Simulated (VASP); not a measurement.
Here is a VASP 6.6.1 calculation.

The input INCAR:

```
SYSTEM = Na2ICl
ALGO = Normal
EDIFF = 1E-6
ENCUT = 500
GGA_COMPAT = .FALSE.
ISIF = 2
ISMEAR = 0
LASPH = .TRUE.
LCHARG = .FALSE.
LREAL = .FALSE.
LWAVE = .FALSE.
NBANDS = 22
NELM = 120
PREC = Accurate
SIGMA = 0.01
```

KPOINTS

```
k-points
0
G
  4 4 4
  0 0 0
```

The input POSCAR:

```
Na2ICl
1.0
    2.1413579453      1.2363135862      6.9777610189
   -2.1413579453      1.2363135862      6.9777610189
    0.0000000000     -2.4726271723      6.9777610189
Cl I Na
1 1 2
Direct
    1.0000000000      0.0000000000      0.0000000000
    0.5000000000      0.5000000000      0.5000000000
    0.2603245649      0.2603245649      0.2603245649
    0.7396754351      0.7396754351      0.7396754351
```

Potentials or basis: VASP PAW LDA potentials, release 64 (Cl, I, Na_pv).

The run is started by

```bash
$ cat potpaw_LDA.64/Cl/POTCAR potpaw_LDA.64/I/POTCAR potpaw_LDA.64/Na_pv/POTCAR > POTCAR
$ mpirun -np 1 vasp_std > vasp.out
```

Task: Estimate the pressure.

Result: -1.8 GPa.

Task: Predict the largest force.

Result: 0.004 eV/Å.

Forces in eV/Å, atoms in the order of the input:
```
Cl   0.000  0.000  0.000
I    0.000  0.000  0.000
Na   0.000  0.000 -0.004
Na   0.000  0.000  0.004
```

Caveat: the k points lie up to 0.43 Å⁻¹ apart.

Cost: the LDA single point behind this (4 atoms in its input) took 1.8 min on one MPI rank of Intel Xeon 8481C. The host was shared with other jobs.
